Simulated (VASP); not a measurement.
# Pd in VASP: single point with PBE

Aim: the single point of Pd with PBE.

All numbers are computed with VASP 6.6.1; they aren't measurements. Logs are shortened: lines on timing, memory, paths and dates and some standing lists are left out, and cuts for length are marked.

**1. The cell of the first run**

The cell holds a slab with vacuum, 3 atoms: a = 2.788 Å, b = 2.788 Å, c = 19.552 Å, α = 90.00°, β = 90.00°, γ = 120.00°.

**2. Single point, PBE**

INCAR

```
PREC = Accurate
ENCUT = 400
EDIFF = 1E-6
ISMEAR = 0
SIGMA = 0.1
LREAL = F
LASPH = T
NELM = 120
ALGO = Normal
ISIF = 2
LWAVE = F
LCHARG = F
LDIPOL = T
IDIPOL = 3
DIPOL = 0.5 0.5 0.500
GGA = PE
NBANDS = 22
GGA_COMPAT = F
NELMDL = -8
```

KPOINTS

```
regular mesh
0
Gamma
  15 15 1
```

POSCAR

```
Pd
1.0
    2.7876806225      0.0000000000      0.0000000000
   -1.3938403112      2.4142022367      0.0000000000
    0.0000000000      0.0000000000     19.5522633940
Pd
3
Direct
    0.6666666667      0.3333333333      0.3835873039
    0.3333333333      0.6666666667      0.5000000000
    0.0000000000      0.0000000000      0.6164126961
```

Potentials or basis: VASP PAW PBE potentials, release 64 (Pd).

On the command line:

```sh
> cat potpaw_PBE.64/Pd/POTCAR > POTCAR
> mpirun -np 1 vasp_std > vasp.out
```

OUTCAR:

```text
PREC = Accurate
   ENCUT = 400
   EDIFF = 1E-6
   ISMEAR = 0
   LREAL = F
   LASPH = T
   NELM = 120
   ISIF = 2
   GGA = PE
   NELMDL = -8

 ion  position               nearest neighbor table
   1  0.667  0.333  0.384-   2 2.79   2 2.79   2 2.79
   2  0.333  0.667  0.500-   3 2.79   1 2.79   1 2.79   3 2.79   3 2.79   1 2.79
   3  0.000  0.000  0.616-   2 2.79   2 2.79   2 2.79

  LATTYP: Found a hexagonal cell.
 ALAT       =     2.7876806225
 C/A-ratio  =     7.0138104187

  Lattice vectors:

 A1 = (   2.7876806225,   0.0000000000,   0.0000000000)
 A2 = (  -1.3938403112,   2.4142022367,   0.0000000000)
 A3 = (   0.0000000000,   0.0000000000,  19.5522633940)

Analysis of symmetry for initial positions (statically):
=====================================================================
 Subroutine PRICEL returns:
 Original cell was already a primitive cell.

 Routine SETGRP: Setting up the symmetry group for a
 hexagonal supercell.

 Subroutine GETGRP returns: Found 12 space group operations
 (whereof  6 operations were pure point group operations)
 out of a pool of 24 trial point group operations.

The static configuration has the point symmetry C_3v.
 The point group associated with its full space group is D_3d.

Analysis of symmetry for dynamics (positions and initial velocities):
=====================================================================
 Subroutine PRICEL returns:
 Original cell was already a primitive cell.

 Routine SETGRP: Setting up the symmetry group for a
 hexagonal supercell.

 Subroutine GETGRP returns: Found 12 space group operations
 (whereof  6 operations were pure point group operations)
 out of a pool of 24 trial point group operations.

The dynamic configuration has the point symmetry C_3v.
 The point group associated with its full space group is D_3d.

 Subroutine INISYM returns: Found 12 space group operations
 (whereof  6 operations are pure point group operations),
 and found     1 'primitive' translations

----------------------------------------------------------------------------------------

                                     Primitive cell

  volume of cell :     131.5872

  direct lattice vectors                    reciprocal lattice vectors
     2.787680622  0.000000000  0.000000000     0.358721150  0.207107753  0.000000000
    -1.393840311  2.414202237  0.000000000     0.000000000  0.414215506  0.000000000
     0.000000000  0.000000000 19.552263394     0.000000000  0.000000000  0.051144974

  length of vectors
[... 88 lines left out ...]
   IBRION =     -1    ionic relax: 0-MD 1-quasi-New 2-CG
   NFREE  =      0    steps in history (QN), initial steepest desc. (CG)
   ISIF   =      2    stress and relaxation
   ISYM   =      2    0-nonsym 1-usesym 2-fastsym
   POTIM  = 0.5000    time-step for ionic-motion
   TEBEG  =    0.0;   TEEND  =   0.0 temperature during run
   PSTRESS=    0.0 pullay stress
   NELECT =      30.0000    total number of electrons
   NUPDOWN=      -1.0000    fix difference up-down
   EMIN   =  10.00;   EMAX   =-10.00  energy-range for DOS
   EFERMI =   0.00;   METHOD = LEGACY
   ISMEAR =     0;   SIGMA  =   0.10  broadening in eV -4-tet -1-fermi 0-gaus
   EFERMI_NEDOS =   21; number of points for ismear=-14 and -15
   IALGO  =     38    algorithm
   IMIX   =      4    mixing-type and parameters
     AMIX     =   0.40;   BMIX     =  1.00
     AMIX_MAG =   1.60;   BMIX_MAG =  1.00
  volume/ion in A,a.u.               =      43.86       296.00
  Fermi-wavevector in a.u.,A,eV,Ry     =   1.000101  1.889918 13.608584  1.000203
  Thomas-Fermi vector in A             =   2.132435
   LORBIT       =      0    0 simple, 1 ext, 2 COOP (PROOUT), +10 PAW based schemes
   GGA     = PE    functional components
   LHFCALC =     F    Hartree Fock is set to
   AEXX    =    0.0000 exact exchange contribution
   IVDW    =     0    specifies the selected vdW correction
   LEPSILON=     F    determine dielectric tensor
   LRPA    =     F    only Hartree local field effects (RPA)
 non-spin polarized calculation
 Gauss-broadening in eV      SIGMA  =   0.10
  energy-cutoff  :      400.00
  volume of cell :      131.59
 maximum number of plane-waves:      2429
   NGX =  9   NGY =  9   NGZ = 63

 number of electron      29.9999981 magnetization

 dipolmoment           0.000000      0.000000     -0.000000 electrons x Angstroem

 Free energy of the ion-electron system (eV)
  ---------------------------------------------------
  ext. energy  EPLUGINS =         0.00000000
  ---------------------------------------------------
  free energy    TOTEN  =       -14.52426667 eV

  energy without entropy =      -14.48048438  energy(sigma->0) =      -14.50237552

 E-fermi :  -0.2127     XC(G=0):  -5.3878

 val. band max:       -0.2167081983   @ k =   0.2000   0.0667   0.0000
 cond. band min:      -0.2123398786   @ k =   0.4000   0.2000   0.0000
 fundamental gap:      0.0043683197
 Fermi energy:        -0.2127402384

 k-point     1 :       0.0000    0.0000    0.0000
  band No.  band energies     occupation
      1      -6.2752      2.00000
      2      -4.9648      2.00000
      3      -4.9096      2.00000
      4      -2.7659      2.00000
      5      -2.7226      2.00000
      6      -2.7226      2.00000
[... 589 lines left out ...]
     21       8.7869      0.00000
     22       9.8433      0.00000

 [... further k-points ...]

------------------------ aborting loop because EDIFF is reached ----------------------------------------

 vacuum level on the upper side and lower side of the slab       (xc-potential included)        -0.160        -0.160

  FORCE on cell =-STRESS in cart. coord.  units (eV):
  Direction    XX          YY          ZZ          XY          YZ          ZX
  --------------------------------------------------------------------------------------
  -------------------------------------------------------------------------------------
  Total       -2.2279752     -2.2279752     -0.1737813     -0.0000000      0.0000000      0.0000000
  in kB      -27.1273408    -27.1273408     -2.1159236     -0.0000000      0.0000000      0.0000000
  external PRESSURE =     -18.7902018 kB  Pullay stress =       0.0000000 kB

 VOLUME and BASIS-vectors are now :
 -----------------------------------------------------------------------------
  energy-cutoff  :      400.00
  volume of cell :      131.59
      direct lattice vectors                 reciprocal lattice vectors
     2.787680622  0.000000000  0.000000000     0.358721150  0.207107753  0.000000000
    -1.393840311  2.414202237  0.000000000     0.000000000  0.414215506  0.000000000
     0.000000000  0.000000000 19.552263394     0.000000000  0.000000000  0.051144974

 POSITION                                       TOTAL-FORCE (eV/Angst)
 -----------------------------------------------------------------------------------
      1.39384      0.80473      7.50000         0.000000     -0.000000      0.004636
     -0.00000      1.60947      9.77613         0.000000      0.000000     -0.000000
      0.00000      0.00000     12.05226        -0.000000      0.000000     -0.004636
 -----------------------------------------------------------------------------------
    total drift:                               -0.000000      0.000000      0.000000

  FREE ENERGIE OF THE ION-ELECTRON SYSTEM (eV)
  ---------------------------------------------------
  free  energy   TOTEN  =       -14.5242666659 eV

  energy  without entropy=      -14.4804843762  energy(sigma->0) =      -14.50237552

 vacuum level on the upper side and lower side of the slab         4.922         4.922
```

OSZICAR:

```text
N       E                     dE             d eps       ncg     rms          rms(c)
DAV:   1     0.153601739735E+03    0.15360E+03   -0.11669E+04  1220   0.934E+02
DAV:   2    -0.104763414195E+02   -0.16408E+03   -0.15237E+03  1398   0.224E+02
DAV:   3    -0.151525757602E+02   -0.46762E+01   -0.45414E+01  1356   0.405E+01
[... 17 lines left out ...]
DAV:  21    -0.145241993424E+02   -0.36157E-04   -0.24569E-06  1016   0.524E-03    0.189E-03
DAV:  22    -0.145242430896E+02   -0.43747E-04   -0.25725E-06  1010   0.498E-03    0.862E-04
DAV:  23    -0.145242606177E+02   -0.17528E-04   -0.89165E-07   934   0.243E-03    0.524E-04
DAV:  24    -0.145242658493E+02   -0.52316E-05   -0.34692E-07   868   0.181E-03    0.251E-04
DAV:  25    -0.145242666659E+02   -0.81664E-06   -0.47045E-08   828   0.794E-04
   1 F= -.14524267E+02 E0= -.14502376E+02  d E =-.437823E-01
```

stdout:

```text
POSCAR found type information on POSCAR Pd
 POSCAR found :  1 types and       3 ions
 scaLAPACK will be used
 LDA part: xc-table for (Slater+PW92), standard interpolation
 POSCAR, INCAR and KPOINTS ok, starting setup
 FFT: planning ... GRIDC
 FFT: planning ... GRID_SOFT
 FFT: planning ... GRID
 WAVECAR not read
 entering main loop
```

It took 89 s on 1 thread of Intel Xeon 8481C, shared host; peak memory 0.2 GiB.

Results:

```yaml
Free_energy: -14.5243 eV
Largest_force: 0.005 eV/Å
Band_gap_on_the_k_mesh: zero (bands 15 and 16 overlap by 0.82 eV)
```

Forces on the atoms (eV/Å):
```
Pd   0.000  0.000  0.005
Pd   0.000  0.000  0.000
Pd   0.000  0.000 -0.005
```

Levels at points of the mesh, in eV from the Fermi level:
| k point | band 11 | band 12 | band 13 | band 14 | band 15 | band 16 | band 17 | band 18 | band 19 | band 20 |
| --- | --- | --- | --- | --- | --- | --- | --- | --- | --- | --- |
| (0.00, 0.00, 0.00) | -2.06 | -1.02 | -1.02 | -0.54 | -0.54 | -0.06 | -0.06 | 0.14 | 1.59 | 4.98 |
